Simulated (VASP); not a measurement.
# TiGe6Mo2 (I4/mmm) in VASP: single point with PBE

Aim: the single point of TiGe6Mo2 with PBE.

All numbers are computed with VASP 6.6.1; they aren't measurements. Logs are shortened: lines on timing, memory, paths and dates and some standing lists are left out, and cuts for length are marked.

### Step 1. The cell of the first run

It takes space group I4/mmm (No. 139, tetragonal). Conventional cell: a = 3.337 Å, b = 3.337 Å, c = 25.271 Å, α = 90.00°, β = 90.00°, γ = 90.00°. Ti (site symmetry 4/mmm) has 10 Ge at 2.75 to 2.87 Å and 4 Ti at 3.34 Å within 3.6 Å. Within 3.6 Å of Ge (site symmetry 4mm) lie 4 Ti at 2.75 Å and 9 Ge at 2.77 to 3.34 Å and 1 Mo at 2.83 Å. Within 3.6 Å of Ge (site symmetry 4mm) lie 9 Ge at 2.70 to 3.34 Å and 5 Mo at 2.71 to 2.81 Å. Ge (site symmetry 4mm) has 9 Ge at 2.70 to 3.34 Å and 4 Mo at 2.73 Å and 1 Ti at 2.87 Å within 3.6 Å. Mo (site symmetry 4mm) has 10 Ge at 2.71 to 2.83 Å and 4 Mo at 3.34 Å within 3.6 Å.

### Step 2. Single point, PBE

INCAR

```
ALGO     = Normal         # electronic algorithm
EDIFF    = 1E-6           # SCF threshold, eV
ENCUT    = 520            # plane-wave cutoff, eV
GGA      = PE             # functional
ISIF     = 2              # what is computed and relaxed
ISMEAR   = 0              # smearing method
LASPH    = True           # aspherical terms in the spheres
LCHARG   = False          # write CHGCAR
LREAL    = False          # projectors in reciprocal space
LWAVE    = False          # write WAVECAR
NBANDS   = 72             # bands
NELM     = 100            # most SCF steps
PREC     = Accurate       # precision mode
SIGMA    = 0.2            # smearing width, eV
```

KPOINTS

```
k-points
0
Gamma
  6 6 6
```

POSCAR

```
TiGe6Mo2
1.0
    0.0000000000     -3.3373420000      0.0000000000
    3.3373420000      0.0000000000      0.0000000000
   -1.6686710000      1.6686710000     12.6352511000
Ti Ge Mo
1 6 2
Direct
    0.5000000000      0.5000000000      0.0000000000
    0.0559270000      0.0559270000      0.1118540000
    0.7206580000      0.7206580000      0.4413160000
    0.3863350000      0.3863350000      0.7726700000
    0.9440730000      0.9440730000      0.8881460000
    0.6136650000      0.6136650000      0.2273300000
    0.2793420000      0.2793420000      0.5586840000
    0.8318900000      0.8318900000      0.6637800000
    0.1681100000      0.1681100000      0.3362200000
```

Potentials or basis: VASP PAW PBE potentials, release 64 (Ti_sv, Ge_d, Mo_sv).

Started as:

```console
> cat potpaw_PBE.64/Ti_sv/POTCAR potpaw_PBE.64/Ge_d/POTCAR potpaw_PBE.64/Mo_sv/POTCAR > POTCAR
> mpirun -np 1 vasp_std > vasp.out
```

OUTCAR:

```text
EDIFF = 1E-6
   ENCUT = 520
   GGA = PE
   ISIF = 2
   ISMEAR = 0
   LASPH = True
   LREAL = False
   NELM = 100
   PREC = Accurate

 ion  position               nearest neighbor table
   1  0.500  0.500  0.000-   2 2.75   5 2.75   2 2.75   5 2.75   5 2.75   2 2.75   5 2.75   2 2.75
                             6 2.87   4 2.87
   2  0.056  0.056  0.112-   1 2.75   1 2.75   1 2.75   1 2.75   6 2.77   6 2.77   6 2.77   6 2.77
                             5 2.83   9 2.83
   3  0.721  0.721  0.441-   6 2.70   9 2.71   9 2.71   9 2.71   9 2.71   7 2.79   7 2.79   7 2.79
                             7 2.79   8 2.81
   4  0.386  0.386  0.773-   7 2.70   8 2.73   8 2.73   8 2.73   8 2.73   5 2.77   5 2.77   5 2.77
                             5 2.77   1 2.87
   5  0.944  0.944  0.888-   1 2.75   1 2.75   1 2.75   1 2.75   4 2.77   4 2.77   4 2.77   4 2.77
                             2 2.83   8 2.83
   6  0.614  0.614  0.227-   3 2.70   9 2.73   9 2.73   9 2.73   9 2.73   2 2.77   2 2.77   2 2.77
                             2 2.77   1 2.87
   7  0.279  0.279  0.559-   4 2.70   8 2.71   8 2.71   8 2.71   8 2.71   3 2.79   3 2.79   3 2.79
                             3 2.79   9 2.81
   8  0.832  0.832  0.664-   7 2.71   7 2.71   7 2.71   7 2.71   4 2.73   4 2.73   4 2.73   4 2.73
                             3 2.81   5 2.83
   9  0.168  0.168  0.336-   3 2.71   3 2.71   3 2.71   3 2.71   6 2.73   6 2.73   6 2.73   6 2.73
                             7 2.81   2 2.83

  LATTYP: Found a body centered tetragonal cell.
 ALAT       =     3.3373420000
 C/A-ratio  =     7.5720445193

  Lattice vectors:

 A1 = (  -1.6686710000,  -1.6686710000, -12.6352511000)
 A2 = (   1.6686710000,   1.6686710000, -12.6352511000)
 A3 = (   1.6686710000,  -1.6686710000,  12.6352511000)

Analysis of symmetry for initial positions (statically):
=====================================================================
 Subroutine PRICEL returns:
 Original cell was already a primitive cell.

 Routine SETGRP: Setting up the symmetry group for a
 body centered tetragonal supercell.

 Subroutine GETGRP returns: Found 16 space group operations
 (whereof 16 operations were pure point group operations)
 out of a pool of 16 trial point group operations.

The static configuration has the point symmetry D_4h.

Analysis of symmetry for dynamics (positions and initial velocities):
=====================================================================
[... 131 lines left out ...]
   ISYM   =      2    0-nonsym 1-usesym 2-fastsym
   POTIM  = 0.5000    time-step for ionic-motion
   TEBEG  =    0.0;   TEEND  =   0.0 temperature during run
   PSTRESS=    0.0 pullay stress
   NELECT =     124.0000    total number of electrons
   NUPDOWN=      -1.0000    fix difference up-down
   EMIN   =  10.00;   EMAX   =-10.00  energy-range for DOS
   EFERMI =   0.00;   METHOD = LEGACY
   ISMEAR =     0;   SIGMA  =   0.20  broadening in eV -4-tet -1-fermi 0-gaus
   EFERMI_NEDOS =   21; number of points for ismear=-14 and -15
   IALGO  =     38    algorithm
   IMIX   =      4    mixing-type and parameters
     AMIX     =   0.40;   BMIX     =  1.00
     AMIX_MAG =   1.60;   BMIX_MAG =  1.00
  volume/ion in A,a.u.               =      15.64       105.52
  Fermi-wavevector in a.u.,A,eV,Ry     =   1.569472  2.965872 33.514455  2.463243
  Thomas-Fermi vector in A             =   2.671349
   LORBIT       =      0    0 simple, 1 ext, 2 COOP (PROOUT), +10 PAW based schemes
   GGA     = PE    functional components
   LHFCALC =     F    Hartree Fock is set to
   AEXX    =    0.0000 exact exchange contribution
   IVDW    =     0    specifies the selected vdW correction
   LEPSILON=     F    determine dielectric tensor
   LRPA    =     F    only Hartree local field effects (RPA)
 non-spin polarized calculation
 Gauss-broadening in eV      SIGMA  =   0.20
  energy-cutoff  :      520.00
  volume of cell :      140.73
 maximum number of plane-waves:      3819
 NGX is ok and might be reduce to    28

 number of electron     123.9999991 magnetization

 Free energy of the ion-electron system (eV)
  ---------------------------------------------------
  ext. energy  EPLUGINS =         0.00000000
  ---------------------------------------------------
  free energy    TOTEN  =       -58.57163523 eV

  energy without entropy =      -58.51011697  energy(sigma->0) =      -58.54087610

 E-fermi :   9.3648     XC(G=0): -12.4956

 val. band max:        9.3606796324   @ k =   0.5000   0.0000   0.0000
 cond. band min:       9.4457715241   @ k =   0.3333   0.1667   0.0000
 fundamental gap:      0.0850918917
 Fermi energy:         9.3647580513

 k-point     1 :       0.0000    0.0000    0.0000
  band No.  band energies     occupation
      1     -51.3453      2.00000
      2     -51.3451      2.00000
      3     -47.1727      2.00000
      4     -25.4748      2.00000
      5     -25.4700      2.00000
      6     -25.3999      2.00000
[... 1789 lines left out ...]
     71      12.7192      0.00000
     72      12.8818      0.00000

 [... further k-points ...]

------------------------ aborting loop because EDIFF is reached ----------------------------------------

  FORCE on cell =-STRESS in cart. coord.  units (eV):
  Direction    XX          YY          ZZ          XY          YZ          ZX
  --------------------------------------------------------------------------------------
  -------------------------------------------------------------------------------------
  Total        0.2738307      0.2738307      0.1115827      0.0000000      0.0000000      0.0000000
  in kB        3.1175070      3.1175070      1.2703468      0.0000000      0.0000000      0.0000000
  external PRESSURE =       2.5017870 kB  Pullay stress =       0.0000000 kB

 VOLUME and BASIS-vectors are now :
 -----------------------------------------------------------------------------
  energy-cutoff  :      520.00
  volume of cell :      140.73
      direct lattice vectors                 reciprocal lattice vectors
     0.000000000 -3.337342000  0.000000000     0.000000000 -0.299639653  0.039571829
     3.337342000  0.000000000  0.000000000     0.299639653  0.000000000  0.039571829
    -1.668671000  1.668671000 12.635251100     0.000000000  0.000000000  0.079143659

 POSITION                                       TOTAL-FORCE (eV/Angst)
 -----------------------------------------------------------------------------------
      1.66867     -1.66867      0.00000        -0.000000     -0.000000     -0.000000
     -0.00000      0.00000      1.41330        -0.000000      0.000000     -0.089620
      1.66867     -1.66867      5.57614         0.000000      0.000000     -0.035080
      0.00000     -0.00000      9.76288        -0.000000      0.000000      0.033101
      1.66867     -1.66867     11.22195         0.000000     -0.000000      0.089620
      1.66867     -1.66867      2.87237         0.000000     -0.000000     -0.033101
      0.00000      0.00000      7.05911         0.000000      0.000000      0.035080
      1.66867     -1.66867      8.38703         0.000000     -0.000000     -0.069491
      0.00000      0.00000      4.24822        -0.000000      0.000000      0.069491
 -----------------------------------------------------------------------------------
    total drift:                               -0.000000      0.000000      0.000000

  FREE ENERGIE OF THE ION-ELECTRON SYSTEM (eV)
  ---------------------------------------------------
  free  energy   TOTEN  =       -58.5716352339 eV

  energy  without entropy=      -58.5101169662  energy(sigma->0) =      -58.54087610
```

OSZICAR:

```text
N       E                     dE             d eps       ncg     rms          rms(c)
DAV:   1     0.207074227088E+04    0.20707E+04   -0.53470E+04  5592   0.470E+03
DAV:   2     0.391825630238E+03   -0.16789E+04   -0.16229E+04  4352   0.134E+03
DAV:   3    -0.569785638960E+01   -0.39752E+03   -0.38428E+03  4352   0.357E+02
DAV:   4    -0.593844264051E+02   -0.53687E+02   -0.51852E+02  5880   0.118E+02
DAV:   5    -0.621380037439E+02   -0.27536E+01   -0.27322E+01  5624   0.273E+01    0.236E+01
DAV:   6    -0.595013299255E+02    0.26367E+01   -0.33058E+01  6912   0.263E+01    0.664E+00
DAV:   7    -0.588436903446E+02    0.65764E+00   -0.99271E+00  5400   0.142E+01    0.531E+00
DAV:   8    -0.589044723137E+02   -0.60782E-01   -0.28664E+00  6440   0.891E+00    0.450E+00
DAV:   9    -0.585690337380E+02    0.33544E+00   -0.14182E+00  6184   0.814E+00    0.109E+00
DAV:  10    -0.585734006077E+02   -0.43669E-02   -0.99792E-02  5120   0.177E+00    0.689E-01
DAV:  11    -0.585713835043E+02    0.20171E-02   -0.18069E-02  5568   0.148E+00    0.156E-01
DAV:  12    -0.585716892812E+02   -0.30578E-03   -0.23973E-03  5320   0.509E-01    0.739E-02
DAV:  13    -0.585716312285E+02    0.58053E-04   -0.72027E-04  5824   0.207E-01    0.420E-02
DAV:  14    -0.585716343778E+02   -0.31493E-05   -0.10470E-04  5856   0.160E-01    0.917E-03
DAV:  15    -0.585716352912E+02   -0.91340E-06   -0.13633E-05  5408   0.492E-02    0.561E-03
DAV:  16    -0.585716352339E+02    0.57313E-07   -0.16294E-06  3064   0.153E-02
   1 F= -.58571635E+02 E0= -.58540876E+02  d E =-.615183E-01
```

stdout:

```text
POSCAR found type information on POSCAR TiGeMo
 POSCAR found :  3 types and       9 ions
 scaLAPACK will be used
 LDA part: xc-table for (Slater+PW92), standard interpolation
 POSCAR, INCAR and KPOINTS ok, starting setup
 FFT: planning ... GRIDC
 FFT: planning ... GRID_SOFT
 FFT: planning ... GRID
 WAVECAR not read
 entering main loop
```

It took 8.4 min on 1 thread of Intel Xeon Platinum 8259CL at 2.50GHz (Skylake/Cascade Lake), shared host; peak memory 0.41 GiB.

Results:

```yaml
Free_energy: -58.5716 eV
Pressure: 0.3 GPa
Largest_force: 0.090 eV/Å
Band_gap_on_the_k_mesh: zero (bands 62 and 63 overlap by 1.72 eV)
```

Forces in eV/Å, atoms in the order of the input:
```
Ti   0.000  0.000  0.000
Ge   0.000  0.000 -0.090
Ge   0.000  0.000 -0.035
Ge   0.000  0.000  0.033
Ge   0.000  0.000  0.090
Ge   0.000  0.000 -0.033
Ge   0.000  0.000  0.035
Mo   0.000  0.000 -0.069
Mo   0.000  0.000  0.069
```

Stress tensor (GPa, compression positive):
```
0.31 0.00 0.00
0.00 0.31 0.00
0.00 0.00 0.13
```

Levels at points of the mesh, in eV from the Fermi level:
```tsv
k point	band 60	band 61	band 62	band 63	band 64	band 65
(0.00, 0.00, 0.00)	-0.36	0.63	0.64	1.26	1.26	1.34
(0.50, 0.00, 0.00)	-0.34	0.00	0.19	1.35	1.90	1.97
(0.50, 0.50, 0.00)	-1.25	-1.13	-0.83	-0.74	0.45	0.88
(0.00, 0.00, 0.50)	0.09	0.38	0.38	0.63	0.64	1.55
```

The gap in the log of VASP goes by the Fermi energy; the results here count the filled bands.